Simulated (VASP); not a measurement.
## Sb2S3: single point with PBE

The system is Sb2S3.

```
Sb S
1.0
    12.84234    0.00000    0.00000
     0.00000    3.87594    0.00000
     0.00000    0.00000   11.29600
Sb S
8 12
Direct
  0.46204 0.25000 0.33031
  0.03796 0.75000 0.83031
  0.96204 0.25000 0.16969
  0.53796 0.75000 0.66969
  0.36721 0.75000 0.03349
  0.13279 0.25000 0.53349
  0.86721 0.75000 0.46651
  0.63279 0.25000 0.96651
  0.30946 0.25000 0.18602
  0.19054 0.75000 0.68602
  0.80946 0.25000 0.31398
  0.69054 0.75000 0.81398
  0.54202 0.75000 0.12462
  0.95798 0.25000 0.62462
  0.04202 0.75000 0.37538
  0.45798 0.25000 0.87538
  0.37812 0.75000 0.44430
  0.12188 0.25000 0.94430
  0.87812 0.75000 0.05570
  0.62188 0.25000 0.55570
```

```
Program                : VASP 6.6.1
Task                   : single point
Functional             : PBE
Potentials or basis    : VASP PAW PBE potentials, release 64 (Sb, S)
Cutoff                 : 500 eV
k mesh                 : 4 × 8 × 4
Occupations            : gaussian, width 0.02 eV
Spin                   : no spin polarisation
Dipole correction      : no
Further INCAR settings : ALGO = Normal; EDIFF = 1e-06; NBANDS = 72
```

```
Pressure               : -0.5 GPa
Largest force          : 0.015 eV/Å
Band gap on the k mesh : 1.32 eV (least direct gap 1.37 eV)
```

Forces in eV/Å, atoms in the order of the input:
```
Sb   0.003  0.000 -0.015
Sb  -0.003  0.000 -0.015
Sb   0.003  0.000  0.015
Sb  -0.003  0.000  0.015
Sb   0.009  0.000 -0.006
Sb  -0.009  0.000 -0.006
Sb   0.009  0.000  0.006
Sb  -0.009  0.000  0.006
S    0.005  0.000  0.007
S   -0.005  0.000  0.007
S    0.005  0.000 -0.007
S   -0.005  0.000 -0.007
S    0.004  0.000  0.004
S   -0.004  0.000  0.004
S    0.004  0.000 -0.004
S   -0.004  0.000 -0.004
S   -0.006  0.000  0.003
S    0.006  0.000  0.003
S   -0.006  0.000 -0.003
S    0.006  0.000 -0.003
```

Levels at points of the mesh, in eV from the valence-band top:
| k point | band 52 | band 53 | band 54 | band 55 | band 56 | band 57 | band 58 | band 59 | band 60 | band 61 |
| --- | --- | --- | --- | --- | --- | --- | --- | --- | --- | --- |
| (0.00, 0.00, 0.00) | -0.42 | -0.24 | -0.07 | -0.06 | -0.05 | 1.56 | 1.73 | 1.76 | 1.77 | 1.96 |
| (0.50, 0.00, 0.00) | -0.50 | -0.16 | -0.16 | 0.00 | 0.00 | 1.55 | 1.55 | 1.87 | 1.87 | 2.07 |
| (0.00, 0.50, 0.00) | -1.13 | -0.48 | -0.48 | -0.27 | -0.27 | 2.39 | 2.39 | 2.46 | 2.46 | 2.59 |
| (0.50, 0.50, 0.00) | -1.13 | -0.38 | -0.38 | -0.38 | -0.38 | 2.36 | 2.36 | 2.36 | 2.36 | 2.82 |
| (0.00, 0.00, 0.50) | -0.59 | -0.19 | -0.19 | -0.10 | -0.10 | 1.32 | 1.32 | 2.07 | 2.07 | 2.30 |
| (0.50, 0.00, 0.50) | -0.56 | -0.24 | -0.24 | -0.19 | -0.19 | 1.34 | 1.34 | 2.03 | 2.03 | 2.15 |
| (0.00, 0.50, 0.50) | -1.05 | -0.71 | -0.71 | -0.56 | -0.56 | 2.04 | 2.04 | 2.33 | 2.33 | 3.00 |
| (0.50, 0.50, 0.50) | -1.01 | -0.67 | -0.67 | -0.67 | -0.67 | 2.22 | 2.22 | 2.22 | 2.22 | 2.91 |

It took 17 min on 4 MPI ranks on Oxide Virtual Turin-like Processor (shared host), peak memory 1.3 GiB a rank.

Caveat: spin-orbit coupling is left out, which moves the levels of the heavy elements. A k mesh can miss the band edges.
